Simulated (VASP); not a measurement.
A run of VASP 6.6.1:

File INCAR:

```
PREC = Accurate ; ENCUT = 520
EDIFF = 1E-8 ; ISMEAR = -1
SIGMA = 0.02 ; LREAL = False
LASPH = True ; NELM = 200
ALGO = Normal ; ISIF = 2
LWAVE = False ; LCHARG = False
GGA = PE ; LEFG = True
NBANDS = 79 ; GGA_COMPAT = False
LMAXMIX = 6
```

File KPOINTS:

```
Automatic mesh
0
Gamma
  5 5 5
```

The input POSCAR:

```
LaAl3As2H6O14
1.0
    3.5158000000      2.0298480764      5.5050333333
   -3.5158000000      2.0298480764      5.5050333333
    0.0000000000     -4.0596961528      5.5050333333
La Al H As O
1 3 6 2 14
Direct
    0.0000000000      0.0000000000      0.0000000000
    0.0000000000      0.0000000000      0.5000000000
    0.5000000000      0.0000000000      0.0000000000
    0.0000000000      0.5000000000      0.0000000000
    0.3194852071      0.7142829983      0.3194852071
    0.3194852071      0.3194852071      0.7142829983
    0.7142829983      0.3194852071      0.3194852071
    0.6805147929      0.2857170017      0.6805147929
    0.2857170017      0.6805147929      0.6805147929
    0.6805147929      0.6805147929      0.2857170017
    0.3164716133      0.3164716133      0.3164716133
    0.6835283867      0.6835283867      0.6835283867
    0.5818354255      0.5818354255      0.5818354255
    0.4181645745      0.4181645745      0.4181645745
    0.1487978789      0.5409238864      0.1487978789
    0.1487978789      0.1487978789      0.5409238864
    0.5409238864      0.1487978789      0.1487978789
    0.8512021211      0.4590761136      0.8512021211
    0.4590761136      0.8512021211      0.8512021211
    0.8512021211      0.8512021211      0.4590761136
    0.2609548630      0.8897253234      0.2609548630
    0.2609548630      0.2609548630      0.8897253234
    0.8897253234      0.2609548630      0.2609548630
    0.7390451370      0.1102746766      0.7390451370
    0.1102746766      0.7390451370      0.7390451370
    0.7390451370      0.7390451370      0.1102746766
```

Potentials or basis: VASP PAW PBE potentials, release 64 (La, Al, H, As, O).

Launch:

```console
$ cat potpaw_PBE.64/La/POTCAR potpaw_PBE.64/Al/POTCAR potpaw_PBE.64/H/POTCAR potpaw_PBE.64/As/POTCAR potpaw_PBE.64/O/POTCAR > POTCAR
$ mpirun -np 1 vasp_std > vasp.out
```

Hardware: 1 thread of Intel(R) Xeon(R) Platinum 8259CL CPU @ 2.50GHz (Skylake/Cascade Lake), with other jobs on the host.

Question: Estimate the wall time of this run.

Answer: It took 18 min on 1 thread of Intel(R) Xeon(R) Platinum 8259CL CPU @ 2.50GHz (Skylake/Cascade Lake), on a shared host, peak memory 0.61 GiB. Counts: scf iterations 18, k points 19.
